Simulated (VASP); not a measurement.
Input of a VASP 6.6.1 run:

The input INCAR:

```
PREC = Accurate
ENCUT = 400
EDIFF = 1E-8
ISMEAR = -1
SIGMA = 0.05
LREAL = False
LASPH = True
NELM = 120
ALGO = Normal
ISIF = 2
LWAVE = False
LCHARG = False
GGA = PE
LEFG = True
NBANDS = 8
GGA_COMPAT = False
```

KPOINTS

```
regular mesh
0
Gamma
  16 16 16
```

File POSCAR:

```
As
1.0
   -1.6612237308      1.6612237308      1.6612237308
    1.6612237308     -1.6612237308      1.6612237308
    1.6612237308      1.6612237308     -1.6612237308
As
1
Direct
    0.0000000000      0.0000000000      0.0000000000
```

Potentials or basis: VASP PAW PBE potentials, release 64 (As).

Run with:

```console
$ cat potpaw_PBE.64/As/POTCAR > POTCAR
$ mpirun -np 1 vasp_std > vasp.out
```

Q: Predict the pressure.

A: 3.5 GPa.

Caveat: without QUAD_EFG the Cq values of the log hold for a quadrupole moment of 1 mb, not for the nuclei.

Timing: the VASP run behind this needed 7.9 s of wall time on one MPI rank of AMD EPYC 9R45 (Zen 5). The host was shared with other jobs.
